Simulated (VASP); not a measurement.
Be6S, 7 atoms in the cell. It takes space group Im-3m (No. 229, cubic). The conventional cell has a = 5.299 Å, b = 5.299 Å, c = 5.299 Å, α = 90.00°, β = 90.00°, γ = 90.00°. Be (site symmetry -4m2) has 4 Be at 1.87 Å within 2.5 Å. Within 3.9 Å of S (site symmetry m-3m) lie 24 Be at 2.96 Å. The cell was generated, and may not be a known phase.

```yaml
Program: VASP 6.6.1
Task: relaxation of cell and atoms
Functional: PBE
Potentials_or_basis: VASP PAW PBE potentials, release 64 (Be, S)
Cutoff: 600 eV
k_mesh: 4 × 4 × 4
Occupations: gaussian, width 0.2 eV
Spin: no spin polarisation
Dipole_correction: no
Further_INCAR_settings: ALGO = Normal; EDIFF = 1e-07; IBRION = 2; EDIFFG = -0.08; NSW = 36; ISIF = 3
```

Potentials or basis: VASP PAW PBE potentials, release 64 (Be, S).

The run is started by

```bash
$ cat potpaw_PBE.64/Be/POTCAR potpaw_PBE.64/S/POTCAR > POTCAR
$ mpirun -np 1 vasp_std > vasp.out
```

Hardware: 1 thread of Intel Xeon 8481C, with other jobs on the host.

Question: Estimate the wall time of this run.

Answer: It took 59 s on 1 thread of Intel Xeon 8481C, with other jobs on the host, peak memory 0.24 GiB. Counts: scf iterations 45, k points 8, ion steps 4.
